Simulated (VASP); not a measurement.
# Gd (Im-3m) in VASP: single point with PBE

Aim: the single point of Gd with PBE.

All numbers are computed with VASP 6.6.1; they aren't measurements. Logs are shortened: lines on timing, memory, paths and dates and some standing lists are left out, and cuts for length are marked.

## 1. The cell of the first run

The structure is cubic, space group Im-3m (No. 229). Conventional cell: a = 4.050 Å, b = 4.050 Å, c = 4.050 Å, α = 90.00°, β = 90.00°, γ = 90.00°. Within 4.6 Å of Gd (site symmetry m-3m) lie 14 Gd at 3.51 to 4.05 Å.

This isn't the form of Gd at room conditions, which is hcp.

## 2. Single point, PBE, non-collinear spin, typed start, spin-orbit coupling

Input file INCAR:

```
SYSTEM = Gd
  PREC = Accurate
  ENCUT = 600
  EDIFF = 1E-6
  ISMEAR = -1
  SIGMA = 0.08
  LREAL = .FALSE.
  LASPH = .TRUE.
  NELM = 200
  ALGO = Normal
  ISIF = 2
  LWAVE = .FALSE.
  LCHARG = .FALSE.
  MAGMOM = 0 0 7
  LORBIT = 11
  LSORBIT = .TRUE.
  GGA_COMPAT = .FALSE.
  LORBMOM = .TRUE.
  LMAXMIX = 6
  GGA = PE
  NBANDS = 29
```

Input file KPOINTS:

```
Automatic mesh
0
G
  11 11 11
  0 0 0
```

Input file POSCAR:

```
Gd
1.0
   -2.0250000000      2.0250000000      2.0250000000
    2.0250000000     -2.0250000000      2.0250000000
    2.0250000000      2.0250000000     -2.0250000000
Gd
1
Direct
    0.0000000000      0.0000000000      0.0000000000
```

Potentials or basis: VASP PAW PBE potentials, release 64 (Gd).

Launch:

```sh
> cat potpaw_PBE.64/Gd/POTCAR > POTCAR
> mpirun -np 1 vasp_ncl > vasp.out
```

OUTCAR:

```text
SYSTEM = Gd
   PREC = Accurate
   ENCUT = 600
   EDIFF = 1E-6
   ISMEAR = -1
   LREAL = .FALSE.
   LASPH = .TRUE.
   NELM = 200
   ISIF = 2
   LORBIT = 11
   LSORBIT = .TRUE.
   GGA = PE

 ion  position               nearest neighbor table
   1  0.000  0.000  0.000-

  LATTYP: Found a body centered cubic cell.
 ALAT       =     4.0500000000

  Lattice vectors:

 A1 = (  -2.0250000000,   2.0250000000,   2.0250000000)
 A2 = (   2.0250000000,  -2.0250000000,   2.0250000000)
 A3 = (   2.0250000000,   2.0250000000,  -2.0250000000)

Analysis of symmetry for initial positions (statically):
=====================================================================
 Subroutine PRICEL returns:
 Original cell was already a primitive cell.

 Routine SETGRP: Setting up the symmetry group for a
 body centered cubic supercell.

 Subroutine GETGRP returns: Found 48 space group operations
 (whereof 48 operations were pure point group operations)
 out of a pool of 48 trial point group operations.

The static configuration has the point symmetry O_h .

Analysis of symmetry for dynamics (positions and initial velocities):
=====================================================================
 Subroutine PRICEL returns:
 Original cell was already a primitive cell.

 Routine SETGRP: Setting up the symmetry group for a
 body centered cubic supercell.

 Subroutine GETGRP returns: Found 48 space group operations
 (whereof 48 operations were pure point group operations)
 out of a pool of 48 trial point group operations.

The dynamic configuration has the point symmetry O_h .

Analysis of structural, dynamic, and magnetic symmetry:
=====================================================================
 Subroutine PRICEL returns:
 Original cell was already a primitive cell.

 Routine SETGRP: Setting up the symmetry group for a
 body centered cubic supercell.

 Subroutine GETGRP returns: Found  8 space group operations
 (whereof  8 operations were pure point group operations)
 out of a pool of 48 trial point group operations.

The overall configuration has the point symmetry C_4h.

 Subroutine INISYM returns: Found  8 space group operations
 (whereof  8 operations are pure point group operations),
 and found     1 'primitive' translations

----------------------------------------------------------------------------------------

                                     Primitive cell

  volume of cell :      33.2151

  direct lattice vectors                    reciprocal lattice vectors
    -2.025000000  2.025000000  2.025000000     0.000000000  0.246913580  0.246913580
     2.025000000 -2.025000000  2.025000000     0.246913580  0.000000000  0.246913580
     2.025000000  2.025000000 -2.025000000     0.246913580  0.246913580  0.000000000

  length of vectors
     3.507402885  3.507402885  3.507402885     0.349188534  0.349188534  0.349188534

  position of ions in fractional coordinates (direct lattice)
     0.000000000  0.000000000  0.000000000

  ion indices of the primitive-cell ions
   primitive index   ion index
                 1           1

----------------------------------------------------------------------------------------

 KPOINTS: Automatic mesh

Automatic generation of k-mesh.
 Grid dimensions read from file:
 generate k-points for:   11   11   11

 Generating k-lattice:

  Cartesian coordinates                     Fractional coordinates (reciprocal lattice)
     0.000000000  0.022446689  0.022446689     0.090909091  0.000000000  0.000000000
     0.022446689  0.000000000  0.022446689     0.000000000  0.090909091  0.000000000
     0.022446689  0.022446689  0.000000000     0.000000000  0.000000000  0.090909091

  Length of vectors
     0.031744412  0.031744412  0.031744412
[... 47 lines left out ...]
   ICHARG =      2    charge: 1-file 2-atom 10-const
   ISPIN  =      1    spin polarized calculation?
   LNONCOLLINEAR =      T non collinear calculations
   LSORBIT =      T    spin-orbit coupling
   LASPH  =      T    aspherical Exc in radial PAW
   ENCUT  =  600.0 eV  44.10 Ry    6.64 a.u.   7.01  7.01  7.01*2*pi/ulx,y,z
   NELM   =    200;   NELMIN=  2; NELMDL= -5     # of ELM steps
   EDIFF  = 0.1E-05   stopping-criterion for ELM
   LREAL  =      F    real-space projection
   EDIFFG = 0.1E-04   stopping-criterion for IOM
   NSW    =      0    number of steps for IOM
   IBRION =     -1    ionic relax: 0-MD 1-quasi-New 2-CG
   NFREE  =      0    steps in history (QN), initial steepest desc. (CG)
   ISIF   =      2    stress and relaxation
   ISYM   =      2    0-nonsym 1-usesym 2-fastsym
   POTIM  = 0.5000    time-step for ionic-motion
   TEBEG  =    0.0;   TEEND  =   0.0 temperature during run
   PSTRESS=    0.0 pullay stress
   NELECT =      18.0000    total number of electrons
   NUPDOWN=      -1.0000    fix difference up-down
   EMIN   =  10.00;   EMAX   =-10.00  energy-range for DOS
   EFERMI =   0.00;   METHOD = LEGACY
   ISMEAR =    -1;   SIGMA  =   0.08  broadening in eV -4-tet -1-fermi 0-gaus
   EFERMI_NEDOS =   21; number of points for ismear=-14 and -15
   IALGO  =     38    algorithm
   IMIX   =      4    mixing-type and parameters
     AMIX     =   0.40;   BMIX     =  1.00
     AMIX_MAG =   1.60;   BMIX_MAG =  1.00
  volume/ion in A,a.u.               =      33.22       224.15
  Fermi-wavevector in a.u.,A,eV,Ry     =   1.334711  2.522238 24.238153  1.781454
  Thomas-Fermi vector in A             =   2.463472
   LORBIT       =     11    0 simple, 1 ext, 2 COOP (PROOUT), +10 PAW based schemes
   GGA     = PE    functional components
   LHFCALC =     F    Hartree Fock is set to
   AEXX    =    0.0000 exact exchange contribution
   IVDW    =     0    specifies the selected vdW correction
   LEPSILON=     F    determine dielectric tensor
   LRPA    =     F    only Hartree local field effects (RPA)
  energy-cutoff  :      600.00
  volume of cell :       33.22
 maximum number of plane-waves:      2252
   NGX = 13   NGY = 13   NGZ = 13

 number of electron      18.0000012 magnetization      -0.0000000     -0.0000000      7.2610989

 number of electron      18.0000009 magnetization       0.0000000      0.0000000      7.5388661

 number of electron      18.0000009 magnetization       0.0000000     -0.0000000      7.5513788

 Free energy of the ion-electron system (eV)
  ---------------------------------------------------
  ext. energy  EPLUGINS =         0.00000000
  ---------------------------------------------------
  free energy    TOTEN  =       -12.27074753 eV

  energy without entropy =      -12.21709495  energy(sigma->0) =      -12.24392124

 E-fermi :   2.9559     XC(G=0):  -9.9573

 val. band max:        2.9498691958   @ k =   0.2727   0.0000   0.3636
 cond. band min:       2.9612231903   @ k =   0.4545   0.2727   0.0909
 fundamental gap:      0.0113539945
 Fermi energy:         2.9559141959

 k-point     1 :       0.0000    0.0000    0.0000
  band No.  band energies     occupation
      1     -42.2754      1.00000
      2     -39.0661      1.00000
      3     -21.6128      1.00000
      4     -20.8764      1.00000
      5     -17.9797      1.00000
      6     -16.8585      1.00000
[... 757 lines left out ...]
     28       4.5567      0.00000
     29       6.0938      0.00000

 [... further k-points ...]
[... 5 lines left out ...]
  --------------------------------------------------------------------------------------
  -------------------------------------------------------------------------------------
  Total        0.1396975      0.1396975      0.1565347      0.0000001      0.0000000      0.0000000
  in kB        6.7385130      6.7385130      7.5506824      0.0000033      0.0000000      0.0000000
  external PRESSURE =       7.0092362 kB  Pullay stress =       0.0000000 kB

 VOLUME and BASIS-vectors are now :
 -----------------------------------------------------------------------------
  energy-cutoff  :      600.00
  volume of cell :       33.22
      direct lattice vectors                 reciprocal lattice vectors
    -2.025000000  2.025000000  2.025000000     0.000000000  0.246913580  0.246913580
     2.025000000 -2.025000000  2.025000000     0.246913580  0.000000000  0.246913580
     2.025000000  2.025000000 -2.025000000     0.246913580  0.246913580  0.000000000

 POSITION                                       TOTAL-FORCE (eV/Angst)
 -----------------------------------------------------------------------------------
      0.00000      0.00000      0.00000        -0.000000      0.000000     -0.000000
 -----------------------------------------------------------------------------------
    total drift:                                0.000000      0.000000      0.000000

  FREE ENERGIE OF THE ION-ELECTRON SYSTEM (eV)
  ---------------------------------------------------
  free  energy   TOTEN  =       -12.2707475311 eV

  energy  without entropy=      -12.2170949506  energy(sigma->0) =      -12.24392124

 orbital moment (x)

 # of ion     p       d       f       tot
 ------------------------------------------------
  1         0.000  -0.000  -0.000  -0.000
 ------------------------------------------------
            0.000  -0.000  -0.000  -0.000

 orbital moment (y)

 # of ion     p       d       f       tot
 ------------------------------------------------
  1        -0.000  -0.000  -0.000  -0.000
 ------------------------------------------------
           -0.000  -0.000  -0.000  -0.000

 orbital moment (z)

 # of ion     p       d       f       tot
 ------------------------------------------------
  1        -0.010  -0.018   0.143   0.115
 ------------------------------------------------
           -0.010  -0.018   0.143   0.115

 Spin-Orbit-Coupling matrix elements

 Ion:    1  E_soc:     -1.2678478
 l=   1
     0.0000000    -0.1660617    -0.1654189
    -0.1660617     0.0000000    -0.1660617
    -0.1654189    -0.1660617     0.0000000
 l=   2
     0.0000000    -0.0000541     0.0000000    -0.0000541    -0.0017710
    -0.0000541     0.0000000    -0.0013326    -0.0002203    -0.0004319
     0.0000000    -0.0013326     0.0000000    -0.0013326     0.0000000
    -0.0000541    -0.0002203    -0.0013326     0.0000000    -0.0004319
    -0.0017710    -0.0004319     0.0000000    -0.0004319     0.0000000
 l=   3
     0.0000000    -0.0064668     0.0000000     0.0000000     0.0000000    -0.0065338    -0.0068869
    -0.0064668     0.0000000    -0.0107681     0.0000000    -0.0107681    -0.0026291    -0.0064668
     0.0000000    -0.0107681     0.0000000    -0.0257845    -0.0006453    -0.0107428     0.0000000
     0.0000000     0.0000000    -0.0257845     0.0000000    -0.0257845     0.0000000     0.0000000
     0.0000000    -0.0107681    -0.0006453    -0.0257845     0.0000000    -0.0107428     0.0000000
    -0.0065338    -0.0026291    -0.0107428     0.0000000    -0.0107428     0.0000000    -0.0065338
    -0.0068869    -0.0064668     0.0000000     0.0000000     0.0000000    -0.0065338     0.0000000

 total charge

# of ion       s       p       d       f       tot
--------------------------------------------------
    1        2.071   5.581   0.575   7.002  15.229

 magnetization (x)

# of ion       s       p       d       f       tot
--------------------------------------------------
    1        0.000   0.000   0.000  -0.000  -0.000

 magnetization (y)

# of ion       s       p       d       f       tot
--------------------------------------------------
    1       -0.000  -0.000   0.000  -0.000  -0.000

 magnetization (z)

# of ion       s       p       d       f       tot
--------------------------------------------------
    1        0.002  -0.052   0.232   6.752   6.933
```

Wall time 14 min (1 thread of Oxide Virtual Turin-like, shared host); peak memory 0.46 GiB.

Results:

| Item | Value |
| --- | --- |
| Free energy | -12.2707 eV |
| Pressure | 0.7 GPa |
| Net moment | 7.55 μB per cell |
| Valence electrons inside the program's atomic spheres | Gd 15.23 |

Stress tensor (GPa, compression positive):
```
0.67 0.00 0.00
0.00 0.67 0.00
0.00 0.00 0.76
```

Moments on the atoms (μB; x, y, z):
```
Gd  0.00 0.00 6.93
```

Caveat: semilocal functionals describe open f shells poorly, which spoils levels, moments and volumes. The state reached can hang on the start; a lower one may exist.
